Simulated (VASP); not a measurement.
Write the native input for VASP 6.6.1 that does the following.

```
Task                   : electric field gradients
Functional             : PBE
Potentials or basis    : VASP PAW PBE potentials, release 64 (Cm, As)
Cutoff                 : 400 eV
k mesh                 : 11 × 11 × 11
Occupations            : fermi-dirac, width 0.05 eV
Spin                   : collinear spin
Starting moments       : [7.0, 0.0] μB
Dipole correction      : no
Further INCAR settings : ALGO = Normal; EDIFF = 1e-08; NBANDS = 22
```

The structure of CmAs lies in POSCAR:

```
CmAs
1.0
    0.0000000000      2.9505000000      2.9505000000
    2.9505000000      0.0000000000      2.9505000000
    2.9505000000      2.9505000000      0.0000000000
Cm As
1 1
Direct
    0.5000000000      0.5000000000      0.5000000000
    0.0084731401      0.0084731401     -0.0084731401
```

This cell differs from its parent crystal: atom 2 (As) moved by [0.0, 0.0, 0.05] A.

The input as run:

INCAR

```
SYSTEM = CmAs
ALGO = Normal
EDIFF = 1E-8
ENCUT = 400
GGA = PE
GGA_COMPAT = .False.
ISIF = 2
ISMEAR = -1
ISPIN = 2
LASPH = .True.
LCHARG = .False.
LEFG = .True.
LMAXMIX = 6
LORBIT = 11
LREAL = .False.
LWAVE = .False.
MAGMOM = 7 0
NBANDS = 22
NELM = 200
PREC = Accurate
SIGMA = 0.05
```

KPOINTS

```
k-points
0
Gamma
  11 11 11
  0 0 0
```

Potentials or basis: VASP PAW PBE potentials, release 64 (Cm, As).

Run with:

```sh
$ cat potpaw_PBE.64/Cm/POTCAR potpaw_PBE.64/As/POTCAR > POTCAR
$ mpirun -np 1 vasp_std > vasp.out
```

It gave:

```
Pressure                                              : 0.6 GPa
Largest force                                         : 0.226 eV/Å
Band gap on the k mesh                                : zero (filled and empty bands overlap)
Net moment                                            : 6.97 μB per cell
Site moments                                          : Cm +6.74; As -0.09 μB
Largest electric field gradient by atom               : Cm -2.7; As -1.4 V/Å²
Valence electrons inside the program's atomic spheres : Cm 16.15; As 2.87
```

Caveat: the cell differs from its parent crystal (atom 2 (As) moved by [0.0, 0.0, 0.05] A); the magnetic or orbital state may not be the lowest; without QUAD_EFG the Cq values of the log hold for a quadrupole moment of 1 mb, not for the nuclei; spin-orbit coupling is left out, which moves the levels of the heavy elements.

Wall time 5.1 min on 1 thread of Intel(R) Xeon(R) Platinum 8375C CPU @ 2.90GHz (Ice Lake), on a shared host, peak memory 0.31 GiB.
